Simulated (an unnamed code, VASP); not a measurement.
## Two plane-wave programs on Ca3F

```xyz
4
Lattice="4.5322 0.0000 0.0000 0.0000 4.5322 0.0000 0.0000 0.0000 4.5322" Properties=species:S:1:pos:R:3 pbc="T T T"
Ca    0.0000    2.2661    2.2661
Ca    2.2661    0.0000    2.2661
Ca    2.2661    2.2661    0.0000
F     0.0000    0.0000    0.0000
```

Alike in both runs: task relaxation of cell and atoms; functional PBE; k mesh 4 × 4 × 4; occupations gaussian, width 0.1 eV; no spin polarisation.

|  | VASP | unnamed code |
| --- | --- | --- |
| version | VASP 6.6.1 | unnamed code |
| potentials or method | VASP PAW PBE potentials, release 64 (Ca_sv, F_h) | scalar-relativistic, plane waves, PAW |
| plane-wave cutoff (eV) | 1350 | 420 |
| valence electrons in the cell | 37 | 37 |

|  | VASP | unnamed code | unnamed code less VASP |
| --- | --- | --- | --- |
| gap on the k mesh at the Fermi level, each at its own relaxed structure (eV) | none | none | - |
| relaxed volume (Å³/atom) | 34.63 | 35.40 | +0.774 |
| relaxed length of the cell vector where the two differ most in proportion (Å) | 5.174 | 5.212 | +0.0383 |

A gap of «none» marks a metal or a gap that the smearing closes.

Noted on VASP's run: the volume moved by over 15 %.

Time and hardware:

|  | VASP | unnamed code |
| --- | --- | --- |
| wall time | not given | 15 s |
| run on | 1 core | 1 thread |
| processor | Intel Xeon Platinum 8124M (Skylake/Cascade Lake) | Arm Neoverse V2 |
| launch command | `mpirun -np 1 vasp_std > vasp.out` | `dft run input.yaml --threads 1 --pin off --max-ram 2560MiB --backend cpu --events-out ev --progress --plain --runs-dir out` |

Each run was timed once on a host shared with other jobs, which can slow it. The unnamed code's time covers its whole relaxation, of 8 steps. The unnamed code was a development build.
